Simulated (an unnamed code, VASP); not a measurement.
**AlNi3: VASP beside the unnamed code**

```
Ni Al
1.0
    -3.56221    3.53160    3.53201
     3.56221   -3.50337    3.50378
     3.56222    3.50337   -3.50378
Ni Al
12 4
Direct
  0.50142 0.00761 0.49534
  0.50142 0.50761 0.99533
  0.50142 0.25202 0.25092
  0.00142 0.74740 0.26686
  0.00142 0.23608 0.75555
  0.50142 0.75202 0.75092
  0.75632 0.50600 0.75185
  0.24544 0.50376 0.24321
  0.73921 0.99632 0.24441
  0.26365 0.25853 0.50664
  0.24655 0.75111 0.99697
  0.75737 0.25974 0.99916
  0.00142 0.47315 0.49745
  0.00142 0.00550 0.02979
  0.28252 0.02242 0.76162
  0.72030 0.74132 0.48049
```

Alike in both runs: functional PBEsol; k mesh 3 × 3 × 3; occupations gaussian, width 0.1 eV; collinear spin.

The unnamed code relaxed the structure, and its values are those at the end. VASP's run is a single point on that final structure, the one shown.

|  | VASP | unnamed code |
| --- | --- | --- |
| version | VASP 6.6.1 | unnamed code |
| potentials or method | VASP PAW PBE potentials, release 64 (Ni, Al) | scalar-relativistic, plane waves, PAW |
| plane-wave cutoff (eV) | 520 | 420 |
| valence electrons in the cell | 132 | 228 |

|  | VASP | unnamed code | unnamed code less VASP |
| --- | --- | --- | --- |
| gap on the k mesh at the Fermi level (eV) | none | none | - |
| pressure (GPa) | 0.1 | 0.0 | -0.07 |
| rms of the force components (eV/Å) | 0.005 | 0.001 | -0.0042 |
| net moment per atom (μB) | 0.00 | 0.00 | 0.000 |

VASP's potentials were made for PBE, not for PBEsol. A gap of «none» marks a metal or a gap that the smearing closes. VASP's potentials hold 132 valence electrons a cell and the unnamed code's 228, so a difference there can come from the potentials and not from the codes. The unnamed code's warnings: seeded moment not kept.

The k mesh is coarse, so the values compare programs but aren't converged.

Cost of the runs:

- unnamed code: 7.5 min of wall time on 4 threads of an Intel Xeon at 2.5 GHz (Skylake/Cascade Lake), started by `dft run input.yaml --threads 4 --pin off --max-ram 9216MiB --backend cpu --events-out ev --progress --plain --runs-dir out`.

Each time is that of a single run on a shared host, so it is rough. The unnamed code's time covers its whole relaxation, of 6 steps. The unnamed code was a development build. These times show the scale of the cost.
